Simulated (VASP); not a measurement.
ZnO, 4 atoms in the cell. The structure is hexagonal, space group P6_3mc (No. 186). The conventional cell has a = 3.249 Å, b = 3.249 Å, c = 5.206 Å, α = 90.00°, β = 90.00°, γ = 120.00°. Within 2.6 Å of Zn (site symmetry 3m) lie 4 O at 1.97 to 1.98 Å. O (site symmetry 3m) has 4 Zn at 1.97 to 1.98 Å within 2.6 Å. 

| Property | Result |
| --- | --- |
| Program | VASP 6.6.1 |
| Task | relaxation of cell and atoms |
| Functional | PBE |
| Potentials or basis | VASP PAW PBE potentials, release 64 (Zn, O) |
| Cutoff | 800 eV |
| k mesh | 9 × 9 × 6 |
| Occupations | gaussian, width 0.01 eV |
| Spin | no spin polarisation |
| Dipole correction | no |
| Second try | timeout |
| Further INCAR settings | ALGO = Normal; EDIFF = 1e-07; IBRION = 2; EDIFFG = -0.001; NSW = 80; ISIF = 3 |

Potentials or basis: VASP PAW PBE potentials, release 64 (Zn, O).

Command:

```sh
$ cat potpaw_PBE.64/Zn/POTCAR potpaw_PBE.64/O/POTCAR > POTCAR
$ mpirun -np 8 vasp_std > vasp.out
```

Hardware: 8 MPI ranks on AMD EPYC 7R13 Processor (Zen 3), on a shared host.

Problem. Estimate the wall time of this run.

Solution. Wall time 99 s on 8 MPI ranks on AMD EPYC 7R13 Processor (Zen 3) (shared host), peak memory 0.27 GiB a rank. Counts: scf iterations 84, k points 48, ion steps 12.
